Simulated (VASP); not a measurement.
Write the native input for VASP 6.6.1 that does the following.

| Quantity | Value |
| --- | --- |
| Task | electric field gradients |
| Functional | PBE |
| Potentials or basis | VASP PAW PBE potentials, release 64 (Zn) |
| Cutoff | 520 eV |
| k mesh | 17 × 17 × 17 |
| Occupations | fermi-dirac, width 0.05 eV |
| Spin | no spin polarisation |
| Dipole correction | no |
| Further INCAR settings | ALGO = Normal; EDIFF = 1e-08; NBANDS = 12 |

The structure of Zn lies in POSCAR:

```
Zn
1.0
   -1.5819036366      1.5819036366      1.5819036366
    1.5819036366     -1.5819036366      1.5819036366
    1.5819036366      1.5819036366     -1.5819036366
Zn
1
Direct
    0.0000000000      0.0000000000      0.0000000000
```

This cell differs from its parent crystal: volume scaled by 1.03.

These files were run (other wordings do the same):

INCAR

```
SYSTEM = Zn
ALGO = Normal
EDIFF = 1E-8
ENCUT = 520
GGA = PE
ISIF = 2
ISMEAR = -1
LASPH = .True.
LCHARG = .False.
LEFG = .True.
LREAL = .False.
LWAVE = .False.
NBANDS = 12
NELM = 100
PREC = Accurate
SIGMA = 0.05
```

KPOINTS

```
k-points
0
Gamma
  17 17 17
  0 0 0
```

Potentials or basis: VASP PAW PBE potentials, release 64 (Zn).

Command:

```bash
$ cat potpaw_PBE.64/Zn/POTCAR > POTCAR
$ mpirun -np 1 vasp_std > vasp.out
```

It gave:

```
Pressure               : -1.6 GPa
Band gap on the k mesh : zero (band 6 reaches 6.43 eV, above the bottom of band 7 at 1.93 eV)
```

Caveat: without QUAD_EFG the Cq values of the log hold for a quadrupole moment of 1 mb, not for the nuclei.

Wall time 26 s on 1 thread of Intel(R) Xeon(R) Platinum 8259CL CPU @ 2.50GHz (Skylake/Cascade Lake), with other jobs on the host, peak memory 0.14 GiB.
